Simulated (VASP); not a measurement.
# NbP (I4_1/amd) in VASP: further runs

Runs on NbP. Level: PBE. Tasks: single point.

Program: VASP 6.6.1. These are calculated values, not measurements. Logs are shortened: lines on timing, memory, paths and dates and some standing lists are left out, and cuts for length are marked.

## (1) The cell of the first run

The structure is tetragonal, space group I4_1/amd (No. 141). The conventional cell has a = 3.150 Å, b = 3.150 Å, c = 10.780 Å, α = 90.00°, β = 90.00°, γ = 90.00°. Nb (site symmetry -4m2) has 4 P at 2.23 Å within 2.9 Å. Within 2.9 Å of P (site symmetry -4m2) lie 4 Nb at 2.23 Å.

## (2) Single point, PBE

The input, INCAR:

```
SYSTEM = NbP
ALGO     = Normal         ! electronic algorithm
EDIFF    = 1E-7           ! SCF threshold, eV
ENCUT    = 520            ! plane-wave cutoff, eV
GGA      = PE             ! functional
ISIF     = 2              ! what is computed and relaxed
ISMEAR   = 0              ! smearing method
LASPH    = .TRUE.         ! aspherical terms in the spheres
LCHARG   = .TRUE.         ! write CHGCAR
LELF     = .TRUE.         ! ELF
LREAL    = .FALSE.        ! projectors in reciprocal space
LVHAR    = .TRUE.       
LWAVE    = .FALSE.        ! write WAVECAR
NBANDS   = 26             ! bands
NELM     = 60             ! most SCF steps
PREC     = Accurate       ! precision mode
SIGMA    = 0.05           ! smearing width, eV
```

The input, KPOINTS:

```
k-points
0
G
  14 14 14
  0 0 0
```

The input, POSCAR:

```
NbP
1.0
   -1.5748334443      1.5748334443      5.3899562696
    1.5748334443     -1.5748334443      5.3899562696
    1.5748334443      1.5748334443     -5.3899562696
Nb P
2 2
Direct
    0.0000000000      0.0000000000      0.0000000000
    0.7500000000      0.2500000000      0.5000000000
    0.5000000000      0.5000000000      0.0000000000
    0.2500000000      0.7500000000      0.5000000000
```

Potentials or basis: VASP PAW PBE potentials, release 64 (Nb_sv, P).

Command:

```bash
$ cat potpaw_PBE.64/Nb_sv/POTCAR potpaw_PBE.64/P/POTCAR > POTCAR
$ mpirun -np 1 vasp_std > vasp.out
```

OUTCAR:

```text
SYSTEM = NbP
   EDIFF = 1E-7
   ENCUT = 520
   GGA = PE
   ISIF = 2
   ISMEAR = 0
   LASPH = .TRUE.
   LREAL = .FALSE.
   NELM = 60
   PREC = Accurate

 ion  position               nearest neighbor table
   1  0.000  0.000  0.000-   3 2.23   3 2.23   3 2.23   3 2.23
   2  0.750  0.250  0.500-   4 2.23   4 2.23   4 2.23   4 2.23
   3  0.500  0.500  0.000-   1 2.23   1 2.23   1 2.23   1 2.23
   4  0.250  0.750  0.500-   2 2.23   2 2.23   2 2.23   2 2.23

  LATTYP: Found a body centered tetragonal cell.
 ALAT       =     3.1496668886
 C/A-ratio  =     3.4225563910

  Lattice vectors:

 A1 = (  -1.5748334443,   1.5748334443,   5.3899562696)
 A2 = (   1.5748334443,  -1.5748334443,   5.3899562696)
 A3 = (   1.5748334443,   1.5748334443,  -5.3899562696)

Analysis of symmetry for initial positions (statically):
=====================================================================
 Subroutine PRICEL returns:
 Original cell was already a primitive cell.

 Routine SETGRP: Setting up the symmetry group for a
 body centered tetragonal supercell.

 Subroutine GETGRP returns: Found 16 space group operations
 (whereof  8 operations were pure point group operations)
 out of a pool of 16 trial point group operations.

The static configuration has the point symmetry D_2d.
 The point group associated with its full space group is D_4h.

Analysis of symmetry for dynamics (positions and initial velocities):
=====================================================================
 Subroutine PRICEL returns:
 Original cell was already a primitive cell.

 Routine SETGRP: Setting up the symmetry group for a
 body centered tetragonal supercell.

 Subroutine GETGRP returns: Found 16 space group operations
 (whereof  8 operations were pure point group operations)
 out of a pool of 16 trial point group operations.

The dynamic configuration has the point symmetry D_2d.
 The point group associated with its full space group is D_4h.

 Subroutine INISYM returns: Found 16 space group operations
 (whereof  8 operations are pure point group operations),
 and found     1 'primitive' translations

----------------------------------------------------------------------------------------

                                     Primitive cell

  volume of cell :      53.4705

  direct lattice vectors                    reciprocal lattice vectors
    -1.574833444  1.574833444  5.389956270     0.000000000  0.317493892  0.092765131
     1.574833444 -1.574833444  5.389956270     0.317493892  0.000000000  0.092765131
     1.574833444  1.574833444 -5.389956270     0.317493892  0.317493892  0.000000000

  length of vectors
     5.831966164  5.831966164  5.831966164     0.330768410  0.330768410  0.449004169

  position of ions in fractional coordinates (direct lattice)
     0.000000000  0.000000000  0.000000000
     0.750000000  0.250000000  0.500000000
     0.500000000  0.500000000  0.000000000
     0.250000000  0.750000000  0.500000000

  ion indices of the primitive-cell ions
   primitive index   ion index
                 1           1
                 2           2
                 3           3
                 4           4

----------------------------------------------------------------------------------------

 KPOINTS: k-points

Automatic generation of k-mesh.
 Grid dimensions read from file:
 generate k-points for:   14   14   14

 Generating k-lattice:

  Cartesian coordinates                     Fractional coordinates (reciprocal lattice)
     0.000000000  0.022678135  0.006626081     0.071428571  0.000000000 -0.000000000
     0.022678135  0.000000000  0.006626081     0.000000000  0.071428571 -0.000000000
     0.022678135  0.022678135  0.000000000     0.000000000  0.000000000  0.071428571

  Length of vectors
     0.023626315  0.023626315  0.032071726

  Shift w.r.t. Gamma in fractional coordinates (k-lattice)
     0.000000000  0.000000000  0.000000000

 Subroutine IBZKPT returns following result:
 ===========================================

 Found    244 irreducible k-points:

 Following reciprocal coordinates:
            Coordinates               Weight
  0.000000  0.000000  0.000000      1.000000
  0.071429  0.000000  0.000000      8.000000
  0.142857  0.000000  0.000000      8.000000
  0.214286  0.000000  0.000000      8.000000
  0.285714  0.000000  0.000000      8.000000
  0.357143 -0.000000  0.000000      8.000000
[... 16 lines left out ...]
  0.214286  0.142857  0.000000     16.000000
  0.285714  0.142857  0.000000     16.000000
 [... further k-points ...]
   k-points           NKPTS =    244   k-points in BZ     NKDIM =    244   number of bands    NBANDS=     26
   number of dos      NEDOS =    301   number of ions     NIONS =      4
   total plane-waves  NPLWV = 110592
   dimension x,y,z NGX =    48 NGY =   48 NGZ =   48
   dimension x,y,z NGXF=    96 NGYF=   96 NGZF=   96
   ions per type =               2   2
   NGX,Y,Z   is equivalent  to a cutoff of  13.68, 13.68, 13.68 a.u.
   NGXF,Y,Z  is equivalent  to a cutoff of  27.37, 27.37, 27.37 a.u.
 SYSTEM =  NbP
   PREC   = accura    normal or accurate (medium, high low for compatibility)
   ISTART =      0    job   : 0-new  1-cont  2-samecut
   ICHARG =      2    charge: 1-file 2-atom 10-const
   ISPIN  =      1    spin polarized calculation?
   LNONCOLLINEAR =      F non collinear calculations
   LSORBIT =      F    spin-orbit coupling
   LASPH  =      T    aspherical Exc in radial PAW
   ENCUT  =  520.0 eV  38.22 Ry    6.18 a.u.  10.84 10.84 10.84*2*pi/ulx,y,z
   NELM   =     60;   NELMIN=  2; NELMDL= -5     # of ELM steps
   EDIFF  = 0.1E-06   stopping-criterion for ELM
   LREAL  =      F    real-space projection
   EDIFFG = 0.1E-05   stopping-criterion for IOM
   NSW    =      0    number of steps for IOM
   IBRION =     -1    ionic relax: 0-MD 1-quasi-New 2-CG
   NFREE  =      0    steps in history (QN), initial steepest desc. (CG)
   ISIF   =      2    stress and relaxation
   ISYM   =      2    0-nonsym 1-usesym 2-fastsym
   POTIM  = 0.5000    time-step for ionic-motion
   TEBEG  =    0.0;   TEEND  =   0.0 temperature during run
   PSTRESS=    0.0 pullay stress
   NELECT =      36.0000    total number of electrons
   NUPDOWN=      -1.0000    fix difference up-down
   EMIN   =  10.00;   EMAX   =-10.00  energy-range for DOS
   EFERMI =   0.00;   METHOD = LEGACY
   ISMEAR =     0;   SIGMA  =   0.05  broadening in eV -4-tet -1-fermi 0-gaus
   EFERMI_NEDOS =   21; number of points for ismear=-14 and -15
   IALGO  =     38    algorithm
   IMIX   =      4    mixing-type and parameters
     AMIX     =   0.40;   BMIX     =  1.00
     AMIX_MAG =   1.60;   BMIX_MAG =  1.00
  volume/ion in A,a.u.               =      13.37        90.21
  Fermi-wavevector in a.u.,A,eV,Ry     =   1.434842  2.711459 28.011299  2.058772
  Thomas-Fermi vector in A             =   2.554206
   LORBIT       =      0    0 simple, 1 ext, 2 COOP (PROOUT), +10 PAW based schemes
   GGA     = PE    functional components
   LHFCALC =     F    Hartree Fock is set to
   AEXX    =    0.0000 exact exchange contribution
   IVDW    =     0    specifies the selected vdW correction
   LEPSILON=     F    determine dielectric tensor
   LRPA    =     F    only Hartree local field effects (RPA)
 non-spin polarized calculation
 Gauss-broadening in eV      SIGMA  =   0.05
  energy-cutoff  :      520.00
  volume of cell :       53.47
 maximum number of plane-waves:      1468
 NGX is ok and might be reduce to    48

 number of electron      36.0000000 magnetization

 Free energy of the ion-electron system (eV)
  ---------------------------------------------------
  ext. energy  EPLUGINS =         0.00000000
  ---------------------------------------------------
  free energy    TOTEN  =       -29.69636240 eV

  energy without entropy =      -29.69394697  energy(sigma->0) =      -29.69515468

 E-fermi :  13.7218     XC(G=0): -12.8799

 val. band max:       13.7201332628   @ k =  -0.2857   0.5000   0.2857
 cond. band min:      13.7273055175   @ k =  -0.1429   0.1429   0.1429
 fundamental gap:      0.0071722547
 Fermi energy:        13.7218398796

 k-point     1 :       0.0000    0.0000    0.0000
  band No.  band energies     occupation
      1     -41.0223      2.00000
      2     -40.9403      2.00000
      3     -17.3044      2.00000
      4     -17.2807      2.00000
      5     -17.2807      2.00000
      6     -17.2483      2.00000
[... 18 lines left out ...]
     25      15.6205      0.00000
     26      18.2428      0.00000

 k-point     2 :       0.0714    0.0000    0.0000
  band No.  band energies     occupation
      1     -41.0191      2.00000
      2     -40.9387      2.00000
      3     -17.3148      2.00000
      4     -17.3113      2.00000
      5     -17.2792      2.00000
      6     -17.2643      2.00000
[... 18 lines left out ...]
     25      16.0309      0.00000
     26      18.4357      0.00000

 k-point     3 :       0.1429    0.0000    0.0000
  band No.  band energies     occupation
      1     -41.0101      2.00000
      2     -40.9343      2.00000
      3     -17.4081      2.00000
      4     -17.3883      2.00000
      5     -17.2742      2.00000
      6     -17.2507      2.00000
[... 18 lines left out ...]
     25      17.1450      0.00000
     26      18.7866      0.00000

 k-point     4 :       0.2143    0.0000    0.0000
  band No.  band energies     occupation
      1     -40.9968      2.00000
      2     -40.9281      2.00000
      3     -17.5440      2.00000
      4     -17.5107      2.00000
      5     -17.2658      2.00000
      6     -17.2114      2.00000
[... 18 lines left out ...]
     25      18.6790      0.00000
     26      18.9638      0.00000

 k-point     5 :       0.2857    0.0000    0.0000
  band No.  band energies     occupation
      1     -40.9814      2.00000
      2     -40.9218      2.00000
      3     -17.6925      2.00000
      4     -17.6432      2.00000
      5     -17.2553      2.00000
      6     -17.1920      2.00000
[... 18 lines left out ...]
     25      19.8162      0.00000
     26      20.4279      0.00000

 k-point     6 :       0.3571   -0.0000    0.0000
  band No.  band energies     occupation
      1     -40.9669      2.00000
      2     -40.9167      2.00000
      3     -17.8234      2.00000
      4     -17.7595      2.00000
      5     -17.2452      2.00000
      6     -17.1751      2.00000
[... 427 lines left out ...]
 k-point    21 :      -0.0714    0.0714    0.0000
  band No.  band energies     occupation
      1     -41.0165      2.00000
      2     -40.9366      2.00000
      3     -17.3151      2.00000
      4     -17.3118      2.00000
      5     -17.3065      2.00000
      6     -17.2851      2.00000
[... 18 lines left out ...]
     25      16.1293      0.00000
     26      18.6197      0.00000

 k-point    22 :       0.1429    0.1429    0.0000
  band No.  band energies     occupation
      1     -40.9964      2.00000
      2     -40.9301      2.00000
      3     -17.4084      2.00000
      4     -17.4050      2.00000
      5     -17.3638      2.00000
      6     -17.3502      2.00000
[... 18 lines left out ...]
     25      17.2142      0.00000
     26      19.1793      0.00000

 k-point    23 :       0.2143    0.1429    0.0000
  band No.  band energies     occupation
      1     -40.9827      2.00000
      2     -40.9247      2.00000
      3     -17.5368      2.00000
      4     -17.4857      2.00000
      5     -17.3882      2.00000
      6     -17.3357      2.00000
[... 18 lines left out ...]
     25      18.0912      0.00000
     26      19.2239      0.00000

 k-point    24 :       0.2857    0.1429    0.0000
  band No.  band energies     occupation
      1     -40.9674      2.00000
      2     -40.9187      2.00000
      3     -17.6787      2.00000
      4     -17.6162      2.00000
      5     -17.3743      2.00000
      6     -17.3129      2.00000
[... 18 lines left out ...]
     25      19.0047      0.00000
     26      19.6828      0.00000

 [... further k-points ...]

------------------------ aborting loop because EDIFF is reached ----------------------------------------

  FORCE on cell =-STRESS in cart. coord.  units (eV):
  Direction    XX          YY          ZZ          XY          YZ          ZX
  --------------------------------------------------------------------------------------
  -------------------------------------------------------------------------------------
  Total       33.8623804     33.8623804      0.1703042      0.0000000     -0.0000000      0.0000000
  in kB     1014.6437267   1014.6437267      5.1029503      0.0000000     -0.0000000      0.0000000
  external PRESSURE =     678.1301346 kB  Pullay stress =       0.0000000 kB

 VOLUME and BASIS-vectors are now :
 -----------------------------------------------------------------------------
  energy-cutoff  :      520.00
  volume of cell :       53.47
      direct lattice vectors                 reciprocal lattice vectors
    -1.574833444  1.574833444  5.389956270     0.000000000  0.317493892  0.092765131
     1.574833444 -1.574833444  5.389956270     0.317493892  0.000000000  0.092765131
     1.574833444  1.574833444 -5.389956270     0.317493892  0.317493892  0.000000000

 POSITION                                       TOTAL-FORCE (eV/Angst)
 -----------------------------------------------------------------------------------
      0.00000      0.00000      0.00000        -0.000000      0.000000     -0.000000
      0.00000      1.57483      2.69498         0.000000     -0.000000      0.000000
      0.00000      0.00000      5.38996        -0.000000      0.000000      0.000000
      1.57483      0.00000      2.69498         0.000000     -0.000000     -0.000000
 -----------------------------------------------------------------------------------
    total drift:                                0.000000     -0.000000      0.000000

  FREE ENERGIE OF THE ION-ELECTRON SYSTEM (eV)
  ---------------------------------------------------
  free  energy   TOTEN  =       -29.6963623960 eV

  energy  without entropy=      -29.6939469688  energy(sigma->0) =      -29.69515468
```

It took 14 min on 1 thread of Intel Xeon Platinum 8488C (Sapphire Rapids), shared host; peak memory 0.51 GiB.

What came out:

```yaml
Free_energy: -29.6964 eV
Pressure: 67.8 GPa
Band_gap_on_the_k_mesh: zero (bands 18 and 19 overlap by 1.57 eV)
```

Stress tensor (GPa, compression positive):
```
101.46   0.00   0.00
  0.00 101.46   0.00
  0.00   0.00   0.51
```

Levels at points of the mesh, in eV from the Fermi level:
| k point | band 14 | band 15 | band 16 | band 17 | band 18 | band 19 | band 20 | band 21 | band 22 | band 23 |
| --- | --- | --- | --- | --- | --- | --- | --- | --- | --- | --- |
| (0.00, 0.00, 0.00) | -2.19 | -0.96 | -0.94 | -0.94 | -0.70 | -0.70 | -0.37 | 1.24 | 1.46 | 1.46 |
| (0.50, 0.00, 0.00) | -5.65 | -5.10 | -3.38 | -0.65 | 0.62 | 2.34 | 2.35 | 2.73 | 3.40 | 3.65 |
| (0.50, 0.50, 0.00) | -3.65 | -2.79 | -2.79 | -2.36 | -2.36 | 1.25 | 1.25 | 2.28 | 2.28 | 3.52 |
| (0.50, 0.50, 0.50) | -4.15 | -1.09 | -1.09 | -0.68 | -0.68 | -0.65 | -0.65 | 0.80 | 0.80 | 2.91 |

Caveat: the stress differs along the axes, from 1 to 101 GPa.

## (3) Single point, PBE

This run uses another cell than the first one, of 15.73 Å³/atom.

The input, INCAR:

```
SYSTEM = NbP
PREC = Accurate ; ENCUT = 520
EDIFF = 1E-7 ; ISMEAR = 0
SIGMA = 0.05 ; LREAL = .False.
LASPH = .True. ; NELM = 60
ALGO = Normal ; ISIF = 2
LWAVE = .False. ; LCHARG = .False.
GGA = PE ; NBANDS = 26
```

The input, KPOINTS:

```
regular mesh
0
Gamma
  14 14 14
  0 0 0
```

The input, POSCAR:

```
NbP
1.0
   -1.6625000000      1.6625000000      5.6900000000
    1.6625000000     -1.6625000000      5.6900000000
    1.6625000000      1.6625000000     -5.6900000000
Nb P
2 2
Direct
    0.0000000000      0.0000000000      0.0000000000
    0.7500000000      0.2500000000      0.5000000000
    0.5000000000      0.5000000000      0.0000000000
    0.2500000000      0.7500000000      0.5000000000
```

Potentials or basis: VASP PAW PBE potentials, release 64 (Nb_sv, P).

Command:

```bash
$ cat potpaw_PBE.64/Nb_sv/POTCAR potpaw_PBE.64/P/POTCAR > POTCAR
$ mpirun -np 1 vasp_std > vasp.out
```

It took 15 min on 1 thread of Intel Xeon Platinum 8488C (Sapphire Rapids), shared host; peak memory 0.55 GiB.

Results (log left out):

```
Free energy            : -32.0768 eV
Pressure               : 18.7 GPa
Band gap on the k mesh : zero (bands 18 and 19 overlap by 1.41 eV)
```

Stress tensor (GPa, compression positive):
```
 33.73   0.00   0.00
  0.00  33.73   0.00
  0.00   0.00 -11.35
```

Levels at points of the mesh, in eV from the Fermi level:
```
           k point  band 16  band 17  band 18  band 19  band 20  band 21
(0.00, 0.00, 0.00)    -0.99    -0.80    -0.80    -0.71    -0.25     0.99
(0.50, 0.00, 0.00)    -2.92    -0.53     0.56     1.93     1.95     2.19
(0.50, 0.50, 0.00)    -2.59    -1.96    -1.96     0.99     0.99     1.83
(0.50, 0.50, 0.50)    -1.01    -0.67    -0.67    -0.49    -0.49     0.29
```

Caveat: the stress differs along the axes, from -11 to 34 GPa.
